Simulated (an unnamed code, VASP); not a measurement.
# TaN: VASP beside the unnamed code

INCAR

```
PREC     = Accurate       # precision mode
ENCUT    = 520            # plane-wave cutoff, eV
EDIFF    = 1E-7           # SCF threshold, eV
ISMEAR   = 0              # smearing method
SIGMA    = 0.15           # smearing width, eV
LREAL    = False          # projectors in reciprocal space
LASPH    = True           # aspherical terms in the spheres
NELM     = 100            # most SCF steps
ALGO     = Normal         # electronic algorithm
ISIF     = 2              # what is computed and relaxed
LWAVE    = False          # write WAVECAR
LCHARG   = False          # write CHGCAR
GGA      = PS             # functional
NBANDS   = 15             # bands
```

File KPOINTS:

```
regular mesh
0
Gamma
  18 18 18
```

Contents of POSCAR:

```
TaN
1.0
   -0.3281165460      2.1874436400      2.1583506396
    1.8593270940      0.0000000000      1.8302340936
    2.1874436400      2.1874436400     -0.3281165460
Ta N
1 1
Direct
    0.5000000000      0.5000000000      0.5000000000
    0.0000000000      0.0000000000      0.0000000000
```

Input for the unnamed code:

```yaml
crystal:
  lattice:
    - [-0.328116546, 2.18744364, 2.1583506396]
    - [1.859327094, 0.0, 1.8302340936]
    - [2.18744364, 2.18744364, -0.328116546]
  atoms:
    - { symbol: Ta, position: [0.5, 0.5, 0.5] }
    - { symbol: "N", position: [0.0, 0.0, 0.0] }
basis:
  ecutwfc: 520.0
kpoints:
  mp_grid: { grid: [18, 18, 18] }
hamiltonian:
  xc: pbesol
  pseudopotentials: { kind: paw, paw: { folder: soft_1 } }
scf:
  occupations: { method: gaussian, width: 0.15 }
output:
  forces: true
  stress: true
  eigenvalues: true
```

Change from the starting cell: engineering shear strain xz -0.3000, normal strain along z -0.0133.

Alike in both runs: task single point; functional PBEsol; k mesh 18 × 18 × 18; occupations gaussian, width 0.15 eV; no spin polarisation.

|  | VASP | unnamed code |
| --- | --- | --- |
| version | VASP 6.6.1 | unnamed code |
| potentials or method | VASP PAW PBE potentials, release 64 (Ta_pv, N) | scalar-relativistic, plane waves, PAW |
| plane-wave cutoff (eV) | 520 | 520 |
| valence electrons in the cell | 16 | 18 |

|  | VASP | unnamed code | unnamed code less VASP |
| --- | --- | --- | --- |
| gap on the k mesh at the Fermi level (eV) | none | none | - |
| pressure (GPa) | 17.2 | 15.7 | -1.49 |
| traceless stress, the component that is largest in VASP (GPa) | 32.58 | 32.70 | +0.115 |

VASP's potentials were made for PBE, not for PBEsol, and the unnamed code warns of the same on its side. A gap of «none» marks a metal or a gap that the smearing closes. The functional is the same, so the differences come from potentials, cutoffs and numerics. VASP's potentials hold 16 valence electrons a cell and the unnamed code's 18, so a difference there can come from the potentials and not from the codes.

Spin-orbit coupling is off throughout.

How long it took:

|  | VASP | unnamed code |
| --- | --- | --- |
| wall time | not given | 10 s |
| run on | 1 core | 1 thread |
| processor | AMD EPYC 9R45 (Zen 5) | AMD EPYC 9R45 (Zen 5) |
| launch command | `mpirun -np 1 vasp_std > vasp.out` | `dft run input.yaml --threads 1 --pin off --max-ram 2048MiB --backend cpu --events-out ev --progress --plain --runs-dir out` |

Each run was timed once on a shared host, so it is rough. A time includes anything else that the run computed. The unnamed code was a development build.
